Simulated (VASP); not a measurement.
# WS2 (w_v.pb) in VASP: single point with PBEsol+D4

Aim: the single point of WS2 (w_v.pb) with PBEsol+D4.

Everything below comes from runs of VASP 6.6.1. Logs are shortened: lines on timing, memory, paths and dates and some standing lists are left out, and cuts for length are marked.

**1. The cell of the first run**

The cell holds a slab with vacuum, 9 atoms: a = 5.423 Å, b = 5.423 Å, c = 32.442 Å, α = 90.00°, β = 90.00°, γ = 120.00°.

**2. Single point, PBEsol+D4**

The input, INCAR:

```
SYSTEM = WS2
PREC = Accurate
ENCUT = 400
EDIFF = 1E-6
ISMEAR = 0
SIGMA = 0.04
LREAL = .False.
LASPH = .True.
NELM = 120
ALGO = Normal
ISIF = 2
LWAVE = .False.
LCHARG = .False.
LDIPOL = .True.
IDIPOL = 3
DIPOL = 0.5 0.5 0.591
GGA = PS
IVDW = 13
NBANDS = 49
GGA_COMPAT = .False.
NELMDL = -8
```

The input, KPOINTS:

```
regular mesh
0
Gamma
  9 9 1
  0 0 0
```

The input, POSCAR:

```
WS2
1.0
    0.0000000285      5.4225969187      0.0000000000
   -4.6961067004     -2.7112984347      0.0000000000
    0.0000000000      0.0000000000     32.4420952135
S W
6 3
Direct
    0.8333333333      0.1666666667      0.5416384540
    0.5000000000      0.5000000000      0.5415286889
    0.1666666667      0.8333333333      0.5436413330
    0.8333333333      0.1666666667      0.6400616265
    0.5000000000      0.5000000000      0.6401569669
    0.1666666667      0.8333333333      0.6398957112
    0.1673556232      0.4995707420      0.5917023450
    0.8322151187      0.8326443768      0.5917023450
    0.5004292580      0.1677848813      0.5917023450
```

Potentials or basis: VASP PAW PBE potentials, release 64 (S, W_sv).

Run with:

```console
> cat potpaw_PBE.64/S/POTCAR potpaw_PBE.64/W_sv/POTCAR > POTCAR
> mpirun -np 1 vasp_std > vasp.out
```

OUTCAR:

```text
SYSTEM = WS2
   PREC = Accurate
   ENCUT = 400
   EDIFF = 1E-6
   ISMEAR = 0
   LREAL = .False.
   LASPH = .True.
   NELM = 120
   ISIF = 2
   GGA = PS
   IVDW = 13
   NELMDL = -8

 ion  position               nearest neighbor table
   1  0.833  0.167  0.542-   9 2.43   7 2.43   8 2.43
   2  0.500  0.500  0.542-   9 2.43   8 2.43   7 2.43
   3  0.167  0.833  0.544-   7 2.39   9 2.39   8 2.39
   4  0.833  0.167  0.640-   9 2.39   7 2.39   8 2.39
   5  0.500  0.500  0.640-   9 2.39   8 2.39   7 2.39
   6  0.167  0.833  0.640-   7 2.39   9 2.39   8 2.39
   7  0.167  0.500  0.592-   3 2.39   5 2.39   6 2.39   4 2.39   2 2.43   1 2.43   8 3.12   9 3.12
                             9 3.13   8 3.13   8 3.14   9 3.14
   8  0.832  0.833  0.592-   3 2.39   5 2.39   6 2.39   4 2.39   2 2.43   1 2.43   7 3.12   9 3.12
                             9 3.13   7 3.13   9 3.14   7 3.14
   9  0.500  0.168  0.592-   3 2.39   5 2.39   6 2.39   4 2.39   2 2.43   1 2.43   7 3.12   8 3.12
                             7 3.13   8 3.13   8 3.14   7 3.14

  LATTYP: Found a hexagonal cell.
 ALAT       =     5.4225969187
 C/A-ratio  =     5.9827598658

  Lattice vectors:

 A1 = (   0.0000000285,   5.4225969187,   0.0000000000)
 A2 = (  -4.6961067004,  -2.7112984347,   0.0000000000)
 A3 = (   0.0000000000,   0.0000000000,  32.4420952135)

Analysis of symmetry for initial positions (statically):
=====================================================================
 Subroutine PRICEL returns:
 Original cell was already a primitive cell.

 Routine SETGRP: Setting up the symmetry group for a
 hexagonal supercell.

 Subroutine GETGRP returns: Found  3 space group operations
 (whereof  1 operations were pure point group operations)
 out of a pool of 24 trial point group operations.

The static configuration has the point symmetry C_1 .
 The point group associated with its full space group is C_3 .

Analysis of symmetry for dynamics (positions and initial velocities):
=====================================================================
 Subroutine PRICEL returns:
 Original cell was already a primitive cell.

 Routine SETGRP: Setting up the symmetry group for a
 hexagonal supercell.

 Subroutine GETGRP returns: Found  3 space group operations
 (whereof  1 operations were pure point group operations)
 out of a pool of 24 trial point group operations.

The dynamic configuration has the point symmetry C_1 .
 The point group associated with its full space group is C_3 .

 Subroutine INISYM returns: Found  3 space group operations
 (whereof  1 operations are pure point group operations),
 and found     1 'primitive' translations

----------------------------------------------------------------------------------------

                                     Primitive cell

  volume of cell :     826.1410

  direct lattice vectors                    reciprocal lattice vectors
     0.000000029  5.422596919  0.000000000    -0.106471175  0.184413486  0.000000000
    -4.696106700 -2.711298435  0.000000000    -0.212942351  0.000000001  0.000000000
     0.000000000  0.000000000 32.442095213     0.000000000  0.000000000  0.030824150

  length of vectors
     5.422596919  5.422596919 32.442095213     0.212942351  0.212942351  0.030824150

  position of ions in fractional coordinates (direct lattice)
     0.833333333  0.166666667  0.541638454
     0.500000000  0.500000000  0.541528689
     0.166666667  0.833333333  0.543641333
     0.833333333  0.166666667  0.640061626
     0.500000000  0.500000000  0.640156967
     0.166666667  0.833333333  0.639895711
     0.167355623  0.499570742  0.591702345
     0.832215119  0.832644377  0.591702345
     0.500429258  0.167784881  0.591702345

  ion indices of the primitive-cell ions
   primitive index   ion index
                 1           1
                 2           2
                 3           3
                 4           4
                 5           5
                 6           6
                 7           7
                 8           8
                 9           9

----------------------------------------------------------------------------------------

 KPOINTS: regular mesh

Automatic generation of k-mesh.
 Grid dimensions read from file:
 generate k-points for:    9    9    1

 Generating k-lattice:

  Cartesian coordinates                     Fractional coordinates (reciprocal lattice)
    -0.011830131  0.020490387  0.000000000     0.111111111  0.000000000  0.000000000
    -0.023660261  0.000000000  0.000000000     0.000000000  0.111111111  0.000000000
     0.000000000  0.000000000  0.030824150     0.000000000  0.000000000  1.000000000

  Length of vectors
     0.023660261  0.023660261  0.030824150

  Shift w.r.t. Gamma in fractional coordinates (k-lattice)
     0.000000000  0.000000000  0.000000000

 Subroutine IBZKPT returns following result:
 ===========================================

 Found     15 irreducible k-points:

 Following reciprocal coordinates:
            Coordinates               Weight
  0.000000  0.000000  0.000000      1.000000
  0.111111  0.000000  0.000000      6.000000
  0.222222 -0.000000  0.000000      6.000000
  0.333333  0.000000  0.000000      6.000000
  0.444444 -0.000000  0.000000      6.000000
  0.111111  0.111111  0.000000      6.000000
  0.222222  0.111111  0.000000      6.000000
 -0.222222  0.333333  0.000000      6.000000
  0.333333  0.111111  0.000000      6.000000
 -0.333333  0.444444  0.000000      6.000000
  0.444444  0.111111  0.000000      6.000000
  0.222222  0.222222  0.000000      6.000000
  0.333333  0.222222  0.000000      6.000000
 -0.333333 -0.444444  0.000000      6.000000
  0.333333  0.333333  0.000000      2.000000
   k-points           NKPTS =     15   k-points in BZ     NKDIM =     15   number of bands    NBANDS=     49
   number of dos      NEDOS =    301   number of ions     NIONS =      9
   total plane-waves  NPLWV = 279936
   dimension x,y,z NGX =    36 NGY =   36 NGZ =  216
   dimension x,y,z NGXF=    72 NGYF=   72 NGZF=  432
   ions per type =               6   3
   NGX,Y,Z   is equivalent  to a cutoff of  11.04, 11.04, 11.07 a.u.
   NGXF,Y,Z  is equivalent  to a cutoff of  22.07, 22.07, 22.14 a.u.
 SYSTEM =  WS2
   PREC   = accura    normal or accurate (medium, high low for compatibility)
   ISTART =      0    job   : 0-new  1-cont  2-samecut
   ICHARG =      2    charge: 1-file 2-atom 10-const
   ISPIN  =      1    spin polarized calculation?
   LNONCOLLINEAR =      F non collinear calculations
   LSORBIT =      F    spin-orbit coupling
   LASPH  =      T    aspherical Exc in radial PAW
   ENCUT  =  400.0 eV  29.40 Ry    5.42 a.u.   8.84  8.84 52.90*2*pi/ulx,y,z
   NELM   =    120;   NELMIN=  2; NELMDL= -8     # of ELM steps
   EDIFF  = 0.1E-05   stopping-criterion for ELM
   LREAL  =      F    real-space projection
   EDIFFG = 0.1E-04   stopping-criterion for IOM
   NSW    =      0    number of steps for IOM
   IBRION =     -1    ionic relax: 0-MD 1-quasi-New 2-CG
   NFREE  =      0    steps in history (QN), initial steepest desc. (CG)
   ISIF   =      2    stress and relaxation
   ISYM   =      2    0-nonsym 1-usesym 2-fastsym
   POTIM  = 0.5000    time-step for ionic-motion
   TEBEG  =    0.0;   TEEND  =   0.0 temperature during run
   PSTRESS=    0.0 pullay stress
   NELECT =      78.0000    total number of electrons
   NUPDOWN=      -1.0000    fix difference up-down
   EMIN   =  10.00;   EMAX   =-10.00  energy-range for DOS
   EFERMI =   0.00;   METHOD = LEGACY
   ISMEAR =     0;   SIGMA  =   0.04  broadening in eV -4-tet -1-fermi 0-gaus
   EFERMI_NEDOS =   21; number of points for ismear=-14 and -15
   IALGO  =     38    algorithm
   IMIX   =      4    mixing-type and parameters
     AMIX     =   0.40;   BMIX     =  1.00
     AMIX_MAG =   1.60;   BMIX_MAG =  1.00
  volume/ion in A,a.u.               =      91.79       619.45
  Fermi-wavevector in a.u.,A,eV,Ry     =   0.745455  1.408706  7.560808  0.555704
  Thomas-Fermi vector in A             =   1.841046
   LORBIT       =      0    0 simple, 1 ext, 2 COOP (PROOUT), +10 PAW based schemes
   GGA     = PS    functional components
   LHFCALC =     F    Hartree Fock is set to
   AEXX    =    0.0000 exact exchange contribution
   IVDW    =    13    specifies the selected vdW correction
   LEPSILON=     F    determine dielectric tensor
   LRPA    =     F    only Hartree local field effects (RPA)
 non-spin polarized calculation
 Gauss-broadening in eV      SIGMA  =   0.04
  energy-cutoff  :      400.00
  volume of cell :      826.14
 maximum number of plane-waves:     15052
   NGX = 17   NGY = 17   NGZ =105

 dipolmoment           0.000000      0.000000     -0.000759 electrons x Angstroem

 number of electron      78.0000033 magnetization

 dipolmoment           0.000000      0.000000      0.002443 electrons x Angstroem

 Free energy of the ion-electron system (eV)
  ---------------------------------------------------
  ext. energy  EPLUGINS =         0.00000000
  ---------------------------------------------------
  free energy    TOTEN  =       -75.68962073 eV

  energy without entropy =      -75.68962073  energy(sigma->0) =      -75.68962073

 E-fermi :  -3.0368     XC(G=0):  -2.4475

 val. band max:       -3.2671064179   @ k =   0.0000   0.0000   0.0000
 cond. band min:      -1.3031095791   @ k =   0.4444  -0.0000   0.0000
 fundamental gap:      1.9639968388
 Fermi energy:        -3.0367904580

 k-point     1 :       0.0000    0.0000    0.0000
  band No.  band energies     occupation
      1     -77.1795      2.00000
      2     -77.1554      2.00000
      3     -77.1554      2.00000
      4     -41.5471      2.00000
      5     -41.5353      2.00000
      6     -41.5043      2.00000
[... 41 lines left out ...]
     48       0.7702      0.00000
     49       0.9333      0.00000

 k-point     2 :       0.1111    0.0000    0.0000
  band No.  band energies     occupation
      1     -77.1786      2.00000
      2     -77.1559      2.00000
      3     -77.1558      2.00000
      4     -41.5706      2.00000
      5     -41.5600      2.00000
      6     -41.4731      2.00000
[... 41 lines left out ...]
     48       0.6423      0.00000
     49       0.7775      0.00000

 k-point     3 :       0.2222   -0.0000    0.0000
  band No.  band energies     occupation
      1     -77.1762      2.00000
      2     -77.1575      2.00000
      3     -77.1567      2.00000
      4     -41.6026      2.00000
      5     -41.5704      2.00000
      6     -41.4514      2.00000
[... 41 lines left out ...]
     48       0.3794      0.00000
     49       0.5312      0.00000

 k-point     4 :       0.3333    0.0000    0.0000
  band No.  band energies     occupation
      1     -77.1726      2.00000
      2     -77.1603      2.00000
      3     -77.1575      2.00000
      4     -41.6270      2.00000
      5     -41.5524      2.00000
      6     -41.4389      2.00000
[... 509 lines left out ...]
     48       0.6501      0.00000
     49       1.1414      0.00000

 k-point    14 :      -0.3333   -0.4444    0.0000
  band No.  band energies     occupation
      1     -77.1668      2.00000
      2     -77.1630      2.00000
      3     -77.1605      2.00000
      4     -41.5960      2.00000
      5     -41.5443      2.00000
      6     -41.4821      2.00000
[... 41 lines left out ...]
     48       0.6509      0.00000
     49       1.1519      0.00000

 k-point    15 :       0.3333    0.3333    0.0000
  band No.  band energies     occupation
      1     -77.1637      2.00000
      2     -77.1634      2.00000
      3     -77.1633      2.00000
      4     -41.5511      2.00000
      5     -41.5449      2.00000
      6     -41.5398      2.00000
[... 41 lines left out ...]
     48       0.4587      0.00000
     49       1.2805      0.00000

------------------------ aborting loop because EDIFF is reached ----------------------------------------

 vacuum level on the upper side and lower side of the slab       (xc-potential included)        -0.062        -0.078

  DFT-D4 for vdW energy calculation

  Edisp (eV):   -1.57116

  FORCE on cell =-STRESS in cart. coord.  units (eV):
  Direction    XX          YY          ZZ          XY          YZ          ZX
  --------------------------------------------------------------------------------------
  -------------------------------------------------------------------------------------
  Total      -0.90572    -0.90572    -2.80426     0.00000     0.00000     0.00000
  in kB      -1.75651    -1.75651    -5.43844     0.00000     0.00000     0.00000
  external pressure =       -2.98 kB  Pullay stress =        0.00 kB

 VOLUME and BASIS-vectors are now :
 -----------------------------------------------------------------------------
  energy-cutoff  :      400.00
  volume of cell :      826.14
      direct lattice vectors                 reciprocal lattice vectors
     0.000000029  5.422596919  0.000000000    -0.106471175  0.184413486  0.000000000
    -4.696106700 -2.711298435  0.000000000    -0.212942351  0.000000001  0.000000000
     0.000000000  0.000000000 32.442095213     0.000000000  0.000000000  0.030824150

 POSITION                                       TOTAL-FORCE (eV/Angst)
 -----------------------------------------------------------------------------------
     -0.78268      4.06695     17.57189         0.000000      0.000000      0.869156
     -2.34805      1.35565     17.56833         0.000000      0.000000      0.867306
     -3.91342     -1.35565     17.63686         0.000000      0.000000     -0.033091
     -0.78268      4.06695     20.76494         0.000000     -0.000000     -0.040705
     -2.34805      1.35565     20.76803         0.000000      0.000000     -0.024657
     -3.91342     -1.35565     20.75956         0.000000      0.000000      0.086931
     -2.34604     -0.44698     19.19606         0.173456      0.036443     -0.574980
     -3.91019      2.25522     19.19606        -0.055167     -0.168439     -0.574980
     -0.78794      2.25871     19.19606        -0.118289      0.131996     -0.574980
 -----------------------------------------------------------------------------------
    total drift:                                0.000001     -0.000002     -0.000591

  FREE ENERGIE OF THE ION-ELECTRON SYSTEM (eV)
  ---------------------------------------------------
  free  energy   TOTEN  =       -77.2607789491 eV

  energy  without entropy=      -77.2607789491  energy(sigma->0) =      -77.26077895

 vacuum level on the upper side and lower side of the slab         2.400         2.383
```

It took 9.3 min on 1 thread of Intel Xeon 6975P-C (Granite Rapids), shared host; peak memory 0.72 GiB.

What came out:

| Property | Result |
| --- | --- |
| Free energy | -77.2608 eV |
| Largest force | 0.869 eV/Å |
| Band gap on the k mesh | 1.96 eV |
| Dispersion energy per atom | -0.175 eV |

Forces in eV/Å, atoms in the order of the input:
```
S    0.000  0.000  0.869
S    0.000  0.000  0.867
S    0.000  0.000 -0.033
S    0.000  0.000 -0.041
S    0.000  0.000 -0.025
S    0.000  0.000  0.087
W    0.173  0.036 -0.575
W   -0.055 -0.168 -0.575
W   -0.118  0.132 -0.575
```

Caveat: the PAW data sets were made with another functional, which shifts forces and pressure a little; spin-orbit coupling is left out, which moves the levels of the heavy elements.
